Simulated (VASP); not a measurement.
Runs of VASP 6.6.1 on Ti. The structure is that of space group P6_3/mmc (No. 194), or close to it. The cells are those of the table. 

| cell | k mesh | gap on the mesh (eV) | pressure (GPa) |
| --- | --- | --- | --- |
| a = 2.851, b = 2.851, c = 9.114 Å, angles 90.0, 90.0, 120.0°, 4 atoms | 14 × 14 × 4 | none | 11.6 |
| a = 2.931, b = 2.931, c = 9.371 Å, angles 90.0, 90.0, 120.0°, 4 atoms | 16 × 16 × 5 | none | 0.4 |
| a = 2.809, b = 2.809, c = 8.980 Å, angles 90.0, 90.0, 120.0°, 4 atoms | 14 × 14 × 4 | none | 18.8 |
| a = 3.044, b = 3.044, c = 9.732 Å, angles 90.0, 90.0, 120.0°, 4 atoms | 14 × 14 × 4 | none | (a) |
| a = 2.891, b = 2.891, c = 9.244 Å, angles 90.0, 90.0, 120.0°, 4 atoms | 14 × 14 × 4 | none | 5.5 |
| a = 2.931, b = 2.931, c = 9.371 Å, angles 90.0, 90.0, 120.0°, 4 atoms | 12 × 12 × 4 | none | 0.4 |

Alike in all rows: task single point; level r2SCAN; potentials or basis VASP PAW PBE potentials, release 64 (Ti_sv); no spin polarisation; cutoff (eV) 520; smearing fermi-dirac 0.1 eV.

Task: Fill in the values left out.

Result: (a) -10.4.

Caveats: the PAW data sets were made with another functional, which shifts forces and pressure a little; the cell stands under pressure (at least some runs); the cell stands under tension (at least some runs).

A gap of «none» marks levels without a gap at the run's occupations.

Cost: 6 timed runs behind this (r2SCAN single point; inputs of 4 atoms) needed 4.6 to 9.5 min of wall time each (median 5.4 min), on one MPI rank of Intel Xeon 6975P-C (Granite Rapids) or Intel Xeon 8259CL. Launch command: `mpirun -np 1 vasp_std > vasp.out`. The hosts were shared, so the times are rough.
